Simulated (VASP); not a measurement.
PtSO, a slab with vacuum:

```
CELL_PARAMETERS angstrom
3.34291 0.00000 0.00000
-1.67146 2.89505 0.00000
0.00000 0.00000 29.10783
ATOMIC_POSITIONS crystal
Pt 0.00000 0.00000 0.31190
O 0.33333 0.66667 0.34504
S 0.66667 0.33333 0.27064
```

Base run:

| Quantity | Value |
| --- | --- |
| Program | VASP 6.6.1 |
| Functional | r2SCAN |
| Potentials or basis | VASP PAW PBE potentials, release 64 (Pt, O, S) |
| Cutoff | 520 eV |
| k mesh | 6 × 6 × 1 |
| Occupations | gaussian, width 0.01 eV |
| Spin | no spin polarisation |

Its results: band gap on the k mesh 1.50 eV, indirect (least direct gap 1.88 eV); largest force 0.061 eV/Å.

**Question.** The run is repeated on the same cell with these changes: functional from r2SCAN to PBE. What comes out?

**Answer.** Band gap on the k mesh 1.29 eV, indirect (least direct gap 1.63 eV); largest force 0.306 eV/Å.

r2SCAN gives the wider gap, since meta-GGAs in the generalised Kohn-Sham scheme recover part of the derivative discontinuity.

Caveats: spin-orbit coupling is left out, which moves the levels of the heavy elements; the PAW data sets were made with another functional, which shifts forces and pressure a little (some runs).

A k mesh can miss the band edges.

Wall time of the runs with 3 atoms in the input: PBE single point, 72 s; r2SCAN single point, 3.3 min. They ran on one MPI rank of Intel Xeon Platinum 8375C (Ice Lake). Launch command: `mpirun -np 1 vasp_std > vasp.out`. This isn't a like-for-like benchmark. The hosts were shared, so the times are rough.
